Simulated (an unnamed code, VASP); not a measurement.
## Two plane-wave programs on Zr

```
CELL_PARAMETERS angstrom
3.23200 0.00000 0.00000
-1.61600 2.79899 0.00000
0.00000 0.00000 5.14700
ATOMIC_POSITIONS crystal
Zr 0.54039 0.81824 0.19171
Zr 0.66667 0.33333 0.75000
```

Alike in both runs: task single point; functional PBEsol; k mesh 18 × 18 × 10; occupations gaussian, width 0.15 eV; no spin polarisation.

|  | VASP | unnamed code |
| --- | --- | --- |
| version | VASP 6.6.1 | unnamed code |
| potentials or method | VASP PAW PBE potentials, release 64 (Zr_sv) | scalar-relativistic, plane waves, PAW |
| plane-wave cutoff (eV) | 500 | 420 |
| valence electrons in the cell | 24 | 24 |

The unnamed code gave:

```
gap on the k mesh at the Fermi level (eV)                     : none
pressure (GPa)                                                : -2.1
traceless stress, the component that is largest in VASP (GPa) : 3.56
rms of the force components (eV/Å)                            : 0.858
```

Problem. What did VASP give for the same quantities?

Solution. gap on the k mesh at the Fermi level (eV): none; pressure (GPa): -2.0; traceless stress, the component that is largest in VASP (GPa): 3.61; rms of the force components (eV/Å): 0.868.

VASP's potentials were made for PBE, not for PBEsol. Atom by atom the forces differ by 0.010 eV/Å (rms over components). A gap of «none» marks a metal or a gap that the smearing closes. The functional is the same, so the differences come from potentials, cutoffs and numerics.

Cost of the runs:

- unnamed code: 63 s of wall time on 1 thread of an Arm Neoverse V1, started by `dft run input.yaml --threads 1 --pin off --max-ram 2560MiB --backend cpu --events-out ev --progress --plain --runs-dir out`.

Each time is that of a single run on a shared host, so it is rough. A time includes anything else that the run computed. The unnamed code was a development build. These times show the scale of the cost.
